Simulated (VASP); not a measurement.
# C in VASP: single point with PBEsol+D4

Aim: the single point of C with PBEsol+D4.

Program: VASP 6.6.1. These are calculated values, not measurements. Logs are shortened: lines on timing, memory, paths and dates and some standing lists are left out, and cuts for length are marked.

## 1. The cell of the first run

The cell holds a sheet with vacuum, 2 atoms: a = 2.457 Å, b = 2.457 Å, c = 23.800 Å, α = 90.00°, β = 90.00°, γ = 120.00°.

## 2. Single point, PBEsol+D4

File INCAR:

```
SYSTEM = C
ALGO = Normal
DIPOL = 0.5 0.5 0.294
EDIFF = 1E-6
ENCUT = 520
GGA = PS
GGA_COMPAT = .False.
IDIPOL = 3
ISIF = 2
ISMEAR = 0
IVDW = 13
LASPH = .True.
LCHARG = .False.
LDIPOL = .True.
LREAL = .False.
LWAVE = .False.
NBANDS = 11
NELM = 120
NELMDL = -8
PREC = Accurate
SIGMA = 0.03
```

File KPOINTS:

```
k-points
0
Gamma
  18 18 1
  0 0 0
```

File POSCAR:

```
C
1.0
    2.4568680279      0.0000000000      0.0000000000
   -1.2284340140      2.1277101259      0.0000000000
    0.0000000000      0.0000000000     23.8000000000
C
2
Direct
    0.3333333333      0.6666666667      0.2941176471
    0.6666666667      0.3333333333      0.2941176471
```

Potentials or basis: VASP PAW PBE potentials, release 64 (C).

The run is started by

```bash
$ cat potpaw_PBE.64/C/POTCAR > POTCAR
$ mpirun -np 1 vasp_std > vasp.out
```

OUTCAR:

```text
SYSTEM = C
   EDIFF = 1E-6
   ENCUT = 520
   GGA = PS
   ISIF = 2
   ISMEAR = 0
   IVDW = 13
   LASPH = .True.
   LREAL = .False.
   NELM = 120
   NELMDL = -8
   PREC = Accurate

 ion  position               nearest neighbor table
   1  0.333  0.667  0.294-   2 1.42   2 1.42   2 1.42
   2  0.667  0.333  0.294-   1 1.42   1 1.42   1 1.42

  LATTYP: Found a hexagonal cell.
 ALAT       =     2.4568680279
 C/A-ratio  =     9.6871300085

  Lattice vectors:

 A1 = (   2.4568680279,   0.0000000000,   0.0000000000)
 A2 = (  -1.2284340140,   2.1277101259,   0.0000000000)
 A3 = (   0.0000000000,   0.0000000000,  23.8000000000)

Analysis of symmetry for initial positions (statically):
=====================================================================
 Subroutine PRICEL returns:
 Original cell was already a primitive cell.

 Routine SETGRP: Setting up the symmetry group for a
 hexagonal supercell.

 Subroutine GETGRP returns: Found 24 space group operations
 (whereof 12 operations were pure point group operations)
 out of a pool of 24 trial point group operations.

The static configuration has the point symmetry C_6v.
 The point group associated with its full space group is D_6h.

Analysis of symmetry for dynamics (positions and initial velocities):
=====================================================================
 Subroutine PRICEL returns:
 Original cell was already a primitive cell.

 Routine SETGRP: Setting up the symmetry group for a
 hexagonal supercell.

 Subroutine GETGRP returns: Found 24 space group operations
 (whereof 12 operations were pure point group operations)
 out of a pool of 24 trial point group operations.

The dynamic configuration has the point symmetry C_6v.
 The point group associated with its full space group is D_6h.

 Subroutine INISYM returns: Found 24 space group operations
 (whereof 12 operations are pure point group operations),
 and found     1 'primitive' translations

----------------------------------------------------------------------------------------

                                     Primitive cell

  volume of cell :     124.4146

  direct lattice vectors                    reciprocal lattice vectors
     2.456868028  0.000000000  0.000000000     0.407022269  0.234994417  0.000000000
    -1.228434014  2.127710126  0.000000000     0.000000000  0.469988833  0.000000000
     0.000000000  0.000000000 23.800000000     0.000000000  0.000000000  0.042016807

  length of vectors
     2.456868028  2.456868028 23.800000000     0.469988833  0.469988833  0.042016807

  position of ions in fractional coordinates (direct lattice)
     0.333333333  0.666666667  0.294117647
     0.666666667  0.333333333  0.294117647

  ion indices of the primitive-cell ions
   primitive index   ion index
                 1           1
                 2           2

----------------------------------------------------------------------------------------

 KPOINTS: k-points

Automatic generation of k-mesh.
 Grid dimensions read from file:
 generate k-points for:   18   18    1

 Generating k-lattice:

  Cartesian coordinates                     Fractional coordinates (reciprocal lattice)
     0.022612348  0.013055245  0.000000000     0.055555556  0.000000000  0.000000000
     0.000000000  0.026110491  0.000000000     0.000000000  0.055555556  0.000000000
     0.000000000  0.000000000  0.042016807     0.000000000  0.000000000  1.000000000

  Length of vectors
     0.026110491  0.026110491  0.042016807

  Shift w.r.t. Gamma in fractional coordinates (k-lattice)
     0.000000000  0.000000000  0.000000000

 Subroutine IBZKPT returns following result:
 ===========================================

 Found     37 irreducible k-points:

 Following reciprocal coordinates:
            Coordinates               Weight
  0.000000  0.000000  0.000000      1.000000
  0.055556  0.000000  0.000000      6.000000
  0.111111  0.000000  0.000000      6.000000
  0.166667 -0.000000  0.000000      6.000000
  0.222222 -0.000000  0.000000      6.000000
  0.277778 -0.000000  0.000000      6.000000
[... 16 lines left out ...]
  0.333333  0.111111  0.000000     12.000000
  0.388889  0.111111  0.000000     12.000000
 [... further k-points ...]
   k-points           NKPTS =     37   k-points in BZ     NKDIM =     37   number of bands    NBANDS=     11
   number of dos      NEDOS =    301   number of ions     NIONS =      2
   total plane-waves  NPLWV =  58320
   dimension x,y,z NGX =    18 NGY =   18 NGZ =  180
   dimension x,y,z NGXF=    36 NGYF=   36 NGZF=  360
   ions per type =               2
   NGX,Y,Z   is equivalent  to a cutoff of  12.18, 12.18, 12.57 a.u.
   NGXF,Y,Z  is equivalent  to a cutoff of  24.36, 24.36, 25.15 a.u.
 SYSTEM =  C
   PREC   = accura    normal or accurate (medium, high low for compatibility)
   ISTART =      0    job   : 0-new  1-cont  2-samecut
   ICHARG =      2    charge: 1-file 2-atom 10-const
   ISPIN  =      1    spin polarized calculation?
   LNONCOLLINEAR =      F non collinear calculations
   LSORBIT =      F    spin-orbit coupling
   LASPH  =      T    aspherical Exc in radial PAW
   ENCUT  =  520.0 eV  38.22 Ry    6.18 a.u.   4.57  4.57 44.25*2*pi/ulx,y,z
   NELM   =    120;   NELMIN=  2; NELMDL= -8     # of ELM steps
   EDIFF  = 0.1E-05   stopping-criterion for ELM
   LREAL  =      F    real-space projection
   EDIFFG = 0.1E-04   stopping-criterion for IOM
   NSW    =      0    number of steps for IOM
   IBRION =     -1    ionic relax: 0-MD 1-quasi-New 2-CG
   NFREE  =      0    steps in history (QN), initial steepest desc. (CG)
   ISIF   =      2    stress and relaxation
   ISYM   =      2    0-nonsym 1-usesym 2-fastsym
   POTIM  = 0.5000    time-step for ionic-motion
   TEBEG  =    0.0;   TEEND  =   0.0 temperature during run
   PSTRESS=    0.0 pullay stress
   NELECT =       8.0000    total number of electrons
   NUPDOWN=      -1.0000    fix difference up-down
   EMIN   =  10.00;   EMAX   =-10.00  energy-range for DOS
   EFERMI =   0.00;   METHOD = LEGACY
   ISMEAR =     0;   SIGMA  =   0.03  broadening in eV -4-tet -1-fermi 0-gaus
   EFERMI_NEDOS =   21; number of points for ismear=-14 and -15
   IALGO  =     38    algorithm
   IMIX   =      4    mixing-type and parameters
     AMIX     =   0.40;   BMIX     =  1.00
     AMIX_MAG =   1.60;   BMIX_MAG =  1.00
  volume/ion in A,a.u.               =      62.21       419.80
  Fermi-wavevector in a.u.,A,eV,Ry     =   0.655865  1.239405  5.852666  0.430159
  Thomas-Fermi vector in A             =   1.726876
   LORBIT       =      0    0 simple, 1 ext, 2 COOP (PROOUT), +10 PAW based schemes
   GGA     = PS    functional components
   LHFCALC =     F    Hartree Fock is set to
   AEXX    =    0.0000 exact exchange contribution
   IVDW    =    13    specifies the selected vdW correction
   LEPSILON=     F    determine dielectric tensor
   LRPA    =     F    only Hartree local field effects (RPA)
 non-spin polarized calculation
 Gauss-broadening in eV      SIGMA  =   0.03
  energy-cutoff  :      520.00
  volume of cell :      124.41
 maximum number of plane-waves:      3401
   NGX =  9   NGY =  9   NGZ = 89

 dipolmoment           0.000000      0.000000     -0.000000 electrons x Angstroem

 number of electron       7.9999997 magnetization

 dipolmoment           0.000000      0.000000      0.000002 electrons x Angstroem

 Free energy of the ion-electron system (eV)
  ---------------------------------------------------
  ext. energy  EPLUGINS =         0.00000000
  ---------------------------------------------------
  free energy    TOTEN  =       -19.28181872 eV

  energy without entropy =      -19.28160977  energy(sigma->0) =      -19.28171425

 E-fermi :  -3.0271     XC(G=0):  -1.8297

 val. band max:       -3.0271370532   @ k =   0.3333   0.3333   0.0000
 cond. band min:      -3.0271370477   @ k =   0.3333   0.3333   0.0000
 fundamental gap:      0.0000000055
 Fermi energy:        -3.0271370504

 k-point     1 :       0.0000    0.0000    0.0000
  band No.  band energies     occupation
      1     -22.6006      2.00000
      2     -10.7510      2.00000
      3      -6.0290      2.00000
      4      -6.0290      2.00000
      5       0.3424      0.00000
      6       1.1180      0.00000
      7       1.3455      0.00000
      8       1.9500      0.00000
      9       2.2839      0.00000
     10       3.4053      0.00000
     11       3.8363      0.00000

 k-point     2 :       0.0556    0.0000    0.0000
  band No.  band energies     occupation
      1     -22.5271      2.00000
      2     -10.6629      2.00000
      3      -6.3278      2.00000
      4      -6.1886      2.00000
      5       0.4419      0.00000
      6       1.2193      0.00000
      7       1.4479      0.00000
      8       2.0517      0.00000
      9       2.3855      0.00000
     10       3.5063      0.00000
     11       3.9366      0.00000

 k-point     3 :       0.1111    0.0000    0.0000
  band No.  band energies     occupation
      1     -22.3071      2.00000
      2     -10.3993      2.00000
      3      -7.1490      2.00000
      4      -6.6121      2.00000
      5       0.7404      0.00000
      6       1.5229      0.00000
      7       1.7550      0.00000
      8       2.3567      0.00000
      9       2.6901      0.00000
     10       3.8092      0.00000
     11       4.2373      0.00000

 k-point     4 :       0.1667   -0.0000    0.0000
  band No.  band energies     occupation
      1     -21.9415      2.00000
      2      -9.9636      2.00000
      3      -8.3294      2.00000
      4      -7.1808      2.00000
      5       1.2378      0.00000
      6       2.0280      0.00000
      7       2.2668      0.00000
      8       2.8645      0.00000
      9       3.1978      0.00000
     10       4.3126      0.00000
     11       4.7334      0.00000

 k-point     5 :       0.2222   -0.0000    0.0000
  band No.  band energies     occupation
      1     -21.4321      2.00000
      2      -9.7121      2.00000
      3      -9.3618      2.00000
      4      -7.7844      2.00000
      5       1.9333      0.00000
      6       2.7314      0.00000
      7       2.9833      0.00000
      8       3.5722      0.00000
      9       3.9073      0.00000
     10       4.9467      0.00000
     11       5.1467      0.00000
[... 211 lines left out ...]
 k-point    21 :       0.2222    0.1111    0.0000
  band No.  band energies     occupation
      1     -20.5673      2.00000
      2     -11.1707      2.00000
      3      -9.1789      2.00000
      4      -8.3538      2.00000
      5       3.1251      0.00000
      6       3.2015      0.00000
      7       3.9524      0.00000
      8       4.2119      0.00000
      9       4.7930      0.00000
     10       5.1259      0.00000
     11       6.1337      0.00000

 k-point    22 :       0.2778    0.1111    0.0000
  band No.  band energies     occupation
      1     -19.7845      2.00000
      2     -12.5672      2.00000
      3      -9.6926      2.00000
      4      -7.4700      2.00000
      5       1.7410      0.00000
      6       4.2098      0.00000
      7       5.0449      0.00000
      8       5.3370      0.00000
      9       5.9029      0.00000
     10       5.9642      0.00000
     11       6.2680      0.00000

 k-point    23 :       0.3333    0.1111    0.0000
  band No.  band energies     occupation
      1     -18.8763      2.00000
      2     -13.9541      2.00000
      3     -10.0651      2.00000
      4      -6.5032      2.00000
      5       0.3142      0.00000
      6       5.4596      0.00000
      7       5.8498      0.00000
      8       6.3280      0.00000
      9       6.6697      0.00000
     10       7.2074      0.00000
     11       7.5692      0.00000

 k-point    24 :       0.3889    0.1111    0.0000
  band No.  band energies     occupation
      1     -17.8697      2.00000
      2     -15.2619      2.00000
      3     -10.2910      2.00000
      4      -5.5906      2.00000
      5      -0.8928      0.00000
      6       5.7004      0.00000
      7       6.9598      0.00000
      8       7.7641      0.00000
      9       8.2035      0.00000
     10       8.6877      0.00000
     11       9.0828      0.00000

 [... further k-points ...]

------------------------ aborting loop because EDIFF is reached ----------------------------------------

 vacuum level on the upper side and lower side of the slab       (xc-potential included)        -0.010        -0.010

  DFT-D4 for vdW energy calculation

  Edisp (eV):   -0.09775

  FORCE on cell =-STRESS in cart. coord.  units (eV):
  Direction    XX          YY          ZZ          XY          YZ          ZX
  --------------------------------------------------------------------------------------
  -------------------------------------------------------------------------------------
  Total       0.12327     0.12327    -0.01069    -0.00000    -0.00000    -0.00000
  in kB       1.58740     1.58740    -0.13760    -0.00000    -0.00000    -0.00000
  external pressure =        1.01 kB  Pullay stress =        0.00 kB

 VOLUME and BASIS-vectors are now :
 -----------------------------------------------------------------------------
  energy-cutoff  :      520.00
  volume of cell :      124.41
      direct lattice vectors                 reciprocal lattice vectors
     2.456868028  0.000000000  0.000000000     0.407022269  0.234994417  0.000000000
    -1.228434014  2.127710126  0.000000000     0.000000000  0.469988833  0.000000000
     0.000000000  0.000000000 23.800000000     0.000000000  0.000000000  0.042016807

 POSITION                                       TOTAL-FORCE (eV/Angst)
 -----------------------------------------------------------------------------------
     -0.00000      1.41847      7.00000         0.000000      0.000000     -0.000000
      1.22843      0.70924      7.00000        -0.000000     -0.000000      0.000000
 -----------------------------------------------------------------------------------
    total drift:                                0.000000      0.000000      0.000019

  FREE ENERGIE OF THE ION-ELECTRON SYSTEM (eV)
  ---------------------------------------------------
  free  energy   TOTEN  =       -19.3795653867 eV

  energy  without entropy=      -19.3793564276  energy(sigma->0) =      -19.37946091

 vacuum level on the upper side and lower side of the slab         1.262         1.262
```

Run time: 55 s. Hardware: 1 thread of Intel Xeon 8481C, shared host; peak memory 0.23 GiB.

Results:

```
Free energy                : -19.3796 eV
Band gap on the k mesh     : zero (filled and empty bands touch)
Dispersion energy per atom : -0.049 eV
```

Levels at points of the mesh, in eV from the Fermi level:
| k point | band 1 | band 2 | band 3 | band 4 | band 5 | band 6 | band 7 | band 8 | band 9 |
| --- | --- | --- | --- | --- | --- | --- | --- | --- | --- |
| (0.00, 0.00, 0.00) | -19.57 | -7.72 | -3.00 | -3.00 | 3.37 | 4.15 | 4.37 | 4.98 | 5.31 |
| (0.50, 0.00, 0.00) | -14.25 | -13.31 | -6.43 | -2.39 | 1.66 | 7.45 | 11.26 | 11.40 | 12.12 |

Caveat: the PAW data sets were made with another functional, which shifts forces and pressure a little.
